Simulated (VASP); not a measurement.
# H4CO in VASP: a series of runs, part 2 of 2

VASP 6.6.1.

## (3) Relaxation of the atoms, r2SCAN+D3(BJ)

POSCAR reads:

```
H4CO
1.0
    8.0548320000      0.0000000000      0.0000000000
    0.0000000000      8.0548320000      0.0000000000
    0.0000000000      0.0000000000      8.0548320000
C O H
6 6 24
Direct
    0.3659322000      0.2406286000      0.6123907000
    0.4791726000      0.7007297000      0.2501940000
    0.8745192000      0.1927761000      0.8367246000
    0.5254791000      0.1339493000      0.1073344000
    0.8652119000      0.0957656000      0.3599803000
    0.0577432000      0.7220692000      0.4228264000
    0.4306808000      0.2157751000      0.4499176000
    0.3789050000      0.5764522000      0.3257528000
    0.7259672000      0.1638754000      0.7455947000
    0.6425797000      0.0066994000      0.0712440000
    0.7684477000     -0.0489001000      0.3297129000
   -0.0115591000      0.6505274000      0.2769273000
    0.2351195000      0.2713107000      0.5967904000
    0.5473519000      0.1882767000      0.4614859000
    0.3752076000      0.1286976000      0.6893620000
    0.4270727000      0.3436167000      0.6771551000
    0.4087837000      0.8159922000      0.2577238000
    0.4398224000      0.4727239000      0.3201297000
    0.5975951000      0.7180674000      0.3151143000
    0.5044896000      0.6740143000      0.1191044000
    0.9140113000      0.0723643000      0.8840333000
    0.6889667000      0.2700502000      0.7024672000
    0.9739870000      0.2433024000      0.7586706000
    0.8548610000      0.2764028000      0.9423621000
    0.4626715000      0.0965111000      0.2211339000
    0.6997828000      0.0380812000     -0.0299741000
    0.5851072000      0.2545106000      0.1285145000
    0.4322740000      0.1477518000      0.0090417000
    0.8190906000      0.1906306000      0.2753033000
    0.8079348000     -0.1348562000      0.4042410000
    0.8514875000      0.1413186000      0.4875566000
    0.9974576000      0.0756976000      0.3345343000
   -0.0300823000      0.6971933000      0.5226492000
    0.0652177000      0.6715585000      0.1865662000
    0.1775448000      0.6663741000      0.4557624000
    0.0735696000      0.8568505000      0.4117504000
```

INCAR.step1 reads:

```
SYSTEM = H4CO
PREC = Accurate
ENCUT = 520
ISMEAR = -1
SIGMA = 0.05
LREAL = Auto
LASPH = .True.
NELM = 80
GGA = PE
ALGO = Normal
EDIFF = 1E-4
LWAVE = .True.
LCHARG = .False.
```

INCAR.step2 reads:

```
SYSTEM = H4CO
PREC = Accurate
ENCUT = 520
EDIFF = 1E-6
ISMEAR = -1
SIGMA = 0.05
LREAL = Auto
LASPH = .True.
NELM = 80
ALGO = Normal
ISIF = 2
LWAVE = .False.
LCHARG = .False.
METAGGA = R2SCAN
LMIXTAU = .True.
IVDW = 12
VDW_S6 = 1.0
VDW_S8 = 0.78981345
VDW_A1 = 0.49484001
VDW_A2 = 5.73083694
IBRION = 2
NSW = 35
EDIFFG = -0.3
ISTART = 1
```

KPOINTS reads:

```
Automatic mesh
0
Gamma
  1 1 1
  0 0 0
```

Potentials or basis: VASP PAW PBE potentials, release 64 (C, O, H).

On the command line:

```
> cat potpaw_PBE.64/C/POTCAR potpaw_PBE.64/O/POTCAR potpaw_PBE.64/H/POTCAR > POTCAR
> cp INCAR.step1 INCAR
> mpirun -np 1 vasp_gam > vasp.out
> cp INCAR.step2 INCAR
> mpirun -np 1 vasp_gam > vasp.out
```

OUTCAR:

```text
SYSTEM = H4CO
   PREC = Accurate
   ENCUT = 520
   EDIFF = 1E-6
   ISMEAR = -1
   LREAL = Auto
   LASPH = .True.
   NELM = 80
   ISIF = 2
   METAGGA = R2SCAN
   IVDW = 12
   IBRION = 2
   NSW = 35
   EDIFFG = -0.3
   ISTART = 1
 IVDW          = 12

 ion  position               nearest neighbor table
   1  0.366  0.241  0.612-  13 1.09  16 1.10  15 1.10   7 1.42
   2  0.479  0.701  0.250-  17 1.09  19 1.10  20 1.10   8 1.42
   3  0.875  0.193  0.837-  21 1.09  24 1.10  23 1.10   9 1.42
   4  0.525  0.134  0.107-  25 1.09  27 1.10  28 1.10  10 1.42
   5  0.865  0.096  0.360-  29 1.09  31 1.10  32 1.10  11 1.42
   6  0.058  0.722  0.423-  33 1.09  35 1.10  36 1.10  12 1.42
   7  0.431  0.216  0.450-  14 0.97   1 1.42
   8  0.379  0.576  0.326-  18 0.97   2 1.42
   9  0.726  0.164  0.746-  22 0.97   3 1.42
  10  0.643  0.007  0.071-  26 0.97   4 1.42
  11  0.768  0.951  0.330-  30 0.97   5 1.42
  12  0.988  0.651  0.277-  34 0.97   6 1.42
[... 478 lines left out ...]

------------------------ aborting loop because EDIFF is reached ----------------------------------------
[... 143 lines left out ...]
--------------------------------------- Ionic step       23  -------------------------------------------

 number of electron      84.0000017 magnetization

 Free energy of the ion-electron system (eV)
  ---------------------------------------------------
  ext. energy  EPLUGINS =         0.00000000
  ---------------------------------------------------
  free energy    TOTEN  =      -193.62600057 eV

  energy without entropy =     -193.62600057  energy(sigma->0) =     -193.62600057

 E-fermi :  -2.6651     XC(G=0):  -5.2600

 val. band max:       -3.8844772195   @ k =   0.0000   0.0000   0.0000
 cond. band min:       1.1255336108   @ k =   0.0000   0.0000   0.0000
 fundamental gap:      5.0100108303
 Fermi energy:        -2.6650997345

 k-point     1 :       0.0000    0.0000    0.0000
  band No.  band energies     occupation
      1     -25.3084      2.00000
      2     -24.8723      2.00000
      3     -24.5346      2.00000
      4     -24.3186      2.00000
      5     -24.0243      2.00000
      6     -23.9913      2.00000
[... 46 lines left out ...]
     53       4.4344      0.00000
     54       4.5121      0.00000
 [bands above 54 left out]

------------------------ aborting loop because EDIFF is reached ----------------------------------------

 Edisp (eV)   -0.46441

 E8    (eV) :    -0.0716
[... 59 lines left out ...]
  FREE ENERGIE OF THE ION-ELECTRON SYSTEM (eV)
  ---------------------------------------------------
  free  energy   TOTEN  =      -194.0904069802 eV

  energy  without entropy=     -194.0904069801  energy(sigma->0) =     -194.09040698

 reached required accuracy - stopping structural energy minimisation
```

OUTCAR.step1:

```text
SYSTEM = H4CO
   PREC = Accurate
   ENCUT = 520
   ISMEAR = -1
   LREAL = Auto
   LASPH = .True.
   NELM = 80
[... 359 lines left out ...]
      0.46511      5.81615      3.40580         0.187527     -0.109430      0.192312
[... 28 lines left out ...]
      1.43009      5.36753      3.67109        -0.000093     -0.026363     -0.000405
      0.59259      6.90179      3.31658         0.081946      0.151045      0.005426
 -----------------------------------------------------------------------------------
    total drift:                               -0.009000     -0.020726     -0.019291

  FREE ENERGIE OF THE ION-ELECTRON SYSTEM (eV)
  ---------------------------------------------------
  free  energy   TOTEN  =      -180.9270992082 eV

  energy  without entropy=     -180.9270992080  energy(sigma->0) =     -180.92709921
```

OSZICAR.step1:

```text
N       E                     dE             d eps       ncg     rms          rms(c)
DAV:   1     0.688368622127E+03    0.68837E+03   -0.40376E+04   122   0.119E+03
DAV:   2    -0.954283806202E+02   -0.78380E+03   -0.74754E+03   151   0.273E+02
DAV:   3    -0.196621386666E+03   -0.10119E+03   -0.10069E+03   140   0.110E+02
DAV:   4    -0.199417318890E+03   -0.27959E+01   -0.27832E+01   164   0.207E+01
DAV:   5    -0.199489730127E+03   -0.72411E-01   -0.72341E-01   156   0.307E+00    0.242E+01
DAV:   6    -0.183959429431E+03    0.15530E+02   -0.33882E+01   148   0.205E+01    0.117E+01
DAV:   7    -0.181512860987E+03    0.24466E+01   -0.42285E+00   156   0.721E+00    0.587E+00
DAV:   8    -0.180955843918E+03    0.55702E+00   -0.14314E+00   156   0.584E+00    0.126E+00
DAV:   9    -0.180921617965E+03    0.34226E-01   -0.32502E-01   156   0.293E+00    0.716E-01
DAV:  10    -0.180922341443E+03   -0.72348E-03   -0.83214E-02   132   0.111E+00    0.407E-01
DAV:  11    -0.180921783961E+03    0.55748E-03   -0.19248E-02   156   0.661E-01    0.234E-01
DAV:  12    -0.180925820520E+03   -0.40366E-02   -0.12202E-02   132   0.539E-01    0.118E-01
DAV:  13    -0.180926500457E+03   -0.67994E-03   -0.29813E-03   148   0.231E-01    0.747E-02
DAV:  14    -0.180927049313E+03   -0.54886E-03   -0.67040E-04   127   0.129E-01    0.366E-02
DAV:  15    -0.180927099208E+03   -0.49895E-04   -0.15558E-04    82   0.718E-02
   1 F= -.18092710E+03 E0= -.18092710E+03  d E =-.108358E-09
```

It took 58 min on 1 thread of Intel Xeon Platinum 8488C (Sapphire Rapids), shared host; peak memory 0.59 GiB.

What came out:

```yaml
Free_energy: -194.0904 eV
Energy_gained_by_relaxing: 23.8 meV/atom
Ionic_steps: 23
Pressure_after_relaxing: -0.4 GPa
Largest_force_after_relaxing: 0.292 eV/Å
Band_gap_on_the_k_mesh: 5.01 eV
Dispersion_energy_per_atom: -0.013 eV
```

Forces on the atoms (eV/Å):
```
C    0.079  0.005 -0.101
C   -0.187 -0.104 -0.011
C   -0.164 -0.129  0.027
C   -0.021 -0.006 -0.204
C   -0.030 -0.126  0.066
C   -0.286 -0.025  0.048
O    0.065 -0.032  0.059
O    0.037 -0.108 -0.040
O   -0.003  0.133  0.042
O   -0.134  0.004 -0.204
O   -0.079  0.158  0.090
O    0.071  0.042  0.032
H    0.145  0.003 -0.018
H    0.057  0.063 -0.009
H   -0.079 -0.050  0.146
H   -0.075 -0.076 -0.070
H    0.184  0.032 -0.071
H    0.055  0.060  0.000
H   -0.060 -0.062  0.026
H   -0.004  0.015  0.059
H    0.055  0.118 -0.017
H    0.079 -0.043 -0.029
H    0.071  0.029 -0.054
H    0.047  0.029  0.088
H    0.042  0.045  0.031
H   -0.016 -0.018  0.177
H   -0.094 -0.009  0.050
H    0.066 -0.019  0.065
H    0.120  0.056  0.038
H   -0.210  0.118 -0.081
H   -0.001 -0.062 -0.229
H   -0.054  0.167 -0.088
H    0.114  0.031 -0.089
H    0.001 -0.124  0.093
H    0.133 -0.091  0.056
H    0.080 -0.023  0.124
```

Stress tensor (GPa, compression positive):
```
-0.43  0.07 -0.10
 0.07 -0.47  0.02
-0.10  0.02 -0.16
```

Step by step:
```
step  energy change (eV)  largest force (eV/Å)  pressure (GPa)
   1              0.0000                1.3715            0.44
   2              0.1812                3.7231            1.66
   3             -0.0553                0.8407            0.80
   4             -0.1335                1.0097            0.68
   5             -0.1337                1.0760            0.68
   6             -0.1902                0.6682            0.56
   7             -0.2356                0.7786            0.33
   8             -0.2945                0.6186            0.14
   9             -0.3249                0.9146           -0.14
  10             -0.3614                0.7045           -0.28
  11             -0.4253                0.7271           -0.72
  12             -0.4303                0.8491           -0.90
  13             -0.4879                0.7919           -0.75
  14             -0.5634                1.0794           -0.32
  15             -0.6340                0.6744           -0.14
  16             -0.6836                0.8087            0.17
  17             -0.7263                0.5947            0.24
  18             -0.7385                0.6961            0.30
  19             -0.7869                0.5064            0.20
  20             -0.8134                0.6437            0.02
  21             -0.8382                0.6035           -0.34
  22             -0.8383                0.5473           -0.31
  23             -0.8566                0.2915           -0.36
```

Final structure:
```
C O H
1.0
     8.05483    0.00000    0.00000
     0.00000    8.05483    0.00000
     0.00000    0.00000    8.05483
C O H
6 6 24
Direct
  0.36840 0.24867 0.61769
  0.48244 0.69113 0.24624
  0.89028 0.20068 0.83394
  0.51172 0.13359 0.08489
  0.86815 0.10900 0.37363
  0.05771 0.71480 0.43368
  0.45792 0.24220 0.46395
  0.38126 0.56115 0.31331
  0.73761 0.17112 0.74626
  0.61140 0.00466 0.01783
  0.76175 0.96969 0.40120
  0.98769 0.64879 0.28441
  0.23698 0.27280 0.59165
  0.53091 0.14648 0.46518
  0.38030 0.13088 0.68294
  0.41582 0.34924 0.69718
  0.40956 0.80440 0.26301
  0.44229 0.45849 0.32858
  0.60117 0.70595 0.31026
  0.50617 0.67424 0.11334
  0.93183 0.07937 0.87761
  0.68362 0.27602 0.72451
  0.98355 0.25518 0.75218
  0.87001 0.28133 0.94082
  0.45619 0.08856 0.19947
  0.64297 0.04047 0.90644
  0.58550 0.24543 0.11245
  0.41016 0.16970 0.00045
  0.80955 0.18603 0.27873
  0.83040 0.87288 0.41812
  0.88313 0.18074 0.48879
  0.99025 0.06850 0.32953
  0.96661 0.69323 0.53280
  0.07528 0.64831 0.20240
  0.17391 0.65424 0.46527
  0.07993 0.84880 0.42134
```

Caveat: the k points lie up to 0.78 Å⁻¹ apart; the PAW data sets were made with another functional, which shifts forces and pressure a little; the relaxation stopped at a loose force limit of 0.3 eV/Å, so its end isn't a converged minimum.
